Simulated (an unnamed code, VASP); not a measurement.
**Ga2As in VASP and in the unnamed code**

Contents of INCAR:

```
  PREC = Accurate
  ENCUT = 520
  EDIFF = 1E-7
  ISMEAR = 0
  SIGMA = 0.2
  LREAL = F
  LASPH = T
  NELM = 60
  ALGO = Fast
  ISIF = 2
  LWAVE = F
  LCHARG = F
  GGA = PE
  NBANDS = 40
```

Contents of KPOINTS:

```
regular mesh
0
Gamma
  6 6 4
```

Contents of POSCAR:

```
Ga2As
1.0
    0.0000000000      0.0000000000      4.0327198660
    4.3728274772      0.0000000000      0.0000000000
    0.0000000001      7.5739593632      0.0000000000
Ga As
4 2
Direct
    0.0000000000      0.5000000000      0.1666666667
    0.0000000000      1.0000000000      0.6666666667
    0.5000000000      1.0000000000      0.3333333333
    0.5000000000      0.5000000000      0.8333333333
    0.5000000000      0.5000000000      0.5000000000
    0.5000000000      0.0000000000      0.0000000000
```

Input for the unnamed code:

```yaml
crystal:
  lattice:
    - [0.0, 0.0, 4.032719866]
    - [4.3728274772, 0.0, 0.0]
    - [1.0e-10, 7.5739593632, 0.0]
  atoms:
    - { symbol: Ga, position: [0.0, 0.5, 0.1666666667] }
    - { symbol: Ga, position: [0.0, 1.0, 0.6666666667] }
    - { symbol: Ga, position: [0.5, 1.0, 0.3333333333] }
    - { symbol: Ga, position: [0.5, 0.5, 0.8333333333] }
    - { symbol: As, position: [0.5, 0.5, 0.5] }
    - { symbol: As, position: [0.5, 0.0, 0.0] }
basis:
  ecutwfc: 420
kpoints:
  mp_grid: { grid: [6, 6, 4] }
hamiltonian:
  xc: pbe
scf:
  occupations: { method: gaussian, width: 0.2 }
  lower_state_search: "off"
output:
  forces: true
  stress: true
  eigenvalues: true
```

Alike in both runs: task single point; functional PBE; k mesh 6 × 6 × 4; occupations gaussian, width 0.2 eV; no spin polarisation.

```csv
,VASP,unnamed code
version,VASP 6.6.1,unnamed code
potentials or method,"VASP PAW PBE potentials, release 64 (Ga_d, As)","scalar-relativistic, plane waves, PAW"
plane-wave cutoff (eV),520,420
valence electrons in the cell,62,82
```

|  | VASP | unnamed code | unnamed code less VASP |
| --- | --- | --- | --- |
| gap on the k mesh at the Fermi level (eV) | none | none | - |
| pressure (GPa) | 0.2 | 0.1 | -0.11 |
| traceless stress, the component that is largest in VASP (GPa) | 0.52 | 0.48 | -0.039 |
| rms of the force components (eV/Å) | 0.030 | 0.030 | -0.0004 |

Atom by atom the forces differ by 0.000 eV/Å (rms over components). A gap of «none» marks a metal or a gap that the smearing closes. The functional is the same, so the differences come from potentials, cutoffs and numerics. VASP's potentials hold 62 valence electrons a cell and the unnamed code's 82, so a difference there can come from the potentials and not from the codes.

Time and hardware:

- unnamed code: 11 s of wall time on 1 thread of an AMD EPYC 9R45 (Zen 5), started by `dft run input.yaml --threads 1 --pin off --max-ram 2560MiB --backend cpu --events-out ev --progress --plain --runs-dir out`.

Each run was timed once on a host shared with other jobs, which can slow it. A time includes anything else that the run computed. The unnamed code was a development build. These times show the scale of the cost.
